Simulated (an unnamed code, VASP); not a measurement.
## Mg3CdSe4: VASP beside the unnamed code

File INCAR:

```
PREC     = Accurate       # precision mode
ENCUT    = 600            # plane-wave cutoff, eV
EDIFF    = 1E-6           # SCF threshold, eV
ISMEAR   = 0              # smearing method
SIGMA    = 0.1            # smearing width, eV
LREAL    = False          # projectors in reciprocal space
LASPH    = True           # aspherical terms in the spheres
NELM     = 60             # most SCF steps
ALGO     = Normal         # electronic algorithm
ISIF     = 3              # what is computed and relaxed
LWAVE    = False          # write WAVECAR
LCHARG   = False          # write CHGCAR
GGA      = PE             # functional
IBRION   = 2              # ionic algorithm
NSW      = 80             # ionic steps
EDIFFG   = -0.025         # ionic threshold
```

File KPOINTS:

```
Automatic mesh
0
Gamma
  4 4 1
```

POSCAR

```
Mg3CdSe4
1.0
    4.2217876439      0.0447278198     -0.0604186048
    0.0447278198      4.3640578190     -0.0425914031
   -0.1697628138     -0.1196723500     12.0944139701
Mg Cd Se
3 1 4
Direct
    1.0204015610     -0.0062162728      0.7533492296
    0.4888030573      0.5001548776      0.0088196396
    0.9994010755      0.0122309954      0.2442197409
    0.5422758132      0.4896442077      0.4882444242
    0.4863498308     -0.0039660390      0.1257651870
   -0.0273225942      0.5034239530      0.3668296692
    0.4867071222     -0.0108932740      0.6410885462
    0.0033841343      0.5156215520      0.8716835632
```

Input for the unnamed code:

```yaml
crystal:
  lattice:
    - [4.2217876439, 0.0447278198, -0.0604186048]
    - [0.0447278198, 4.364057819, -0.0425914031]
    - [-0.1697628138, -0.11967235, 12.0944139701]
  atoms:
    - { symbol: Mg, position: [1.020401561, -0.0062162728, 0.7533492296] }
    - { symbol: Mg, position: [0.4888030573, 0.5001548776, 0.0088196396] }
    - { symbol: Mg, position: [0.9994010755, 0.0122309954, 0.2442197409] }
    - { symbol: Cd, position: [0.5422758132, 0.4896442077, 0.4882444242] }
    - { symbol: Se, position: [0.4863498308, -0.003966039, 0.125765187] }
    - { symbol: Se, position: [-0.0273225942, 0.503423953, 0.3668296692] }
    - { symbol: Se, position: [0.4867071222, -0.010893274, 0.6410885462] }
    - { symbol: Se, position: [0.0033841343, 0.515621552, 0.8716835632] }
basis:
  ecutwfc: 420
kpoints:
  mp_grid: { grid: [4, 4, 1] }
hamiltonian:
  xc: pbe
scf:
  occupations: { method: gaussian, width: 0.1 }
  lower_state_search: "off"
output:
  forces: true
  stress: true
  eigenvalues: true
relax:
  adjacent_minimum: "off"
  f_tol: 0.025
  max_steps: 60
  cell: { stress_tol: 0.25 }
```

Change from the starting cell: cell x1, atoms moved at random (sigma 0.1 Å) and cell strained at random (1.5 %), then relaxed without symmetry.

Alike in both runs: task relaxation of cell and atoms; functional PBE; k mesh 4 × 4 × 1; occupations gaussian, width 0.1 eV; no spin polarisation.

|  | VASP | unnamed code |
| --- | --- | --- |
| version | VASP 6.6.1 | unnamed code |
| potentials or method | VASP PAW PBE potentials, release 64 (Mg, Cd, Se) | scalar-relativistic, plane waves, PAW |
| plane-wave cutoff (eV) | 600 | 420 |
| valence electrons in the cell | 42 | 114 |

|  | VASP | unnamed code | unnamed code less VASP |
| --- | --- | --- | --- |
| gap on the k mesh at the Fermi level, each at its own relaxed structure (eV) | 1.86 | 1.86 | -0.003 |
| relaxed volume (Å³/atom) | 27.65 | 27.65 | +0.004 |
| relaxed length of the cell vector where the two differ most in proportion (Å) | 4.299 | 4.308 | +0.0095 |

VASP's potentials hold 42 valence electrons a cell and the unnamed code's 114, so a difference there can come from the potentials and not from the codes.

The k mesh is coarse, so the values compare programs but aren't converged.

Cost of the runs:

- unnamed code: 33 s of wall time on 1 thread of an Intel Xeon 6975P-C (Granite Rapids), started by `dft run input.yaml --threads 1 --pin off --max-ram 2560MiB --backend cpu --events-out ev --progress --plain --runs-dir out`.

Each time is that of a single run on a host shared with other jobs, which can slow it. The unnamed code's time covers its whole relaxation, of 5 steps. The unnamed code was a development build.
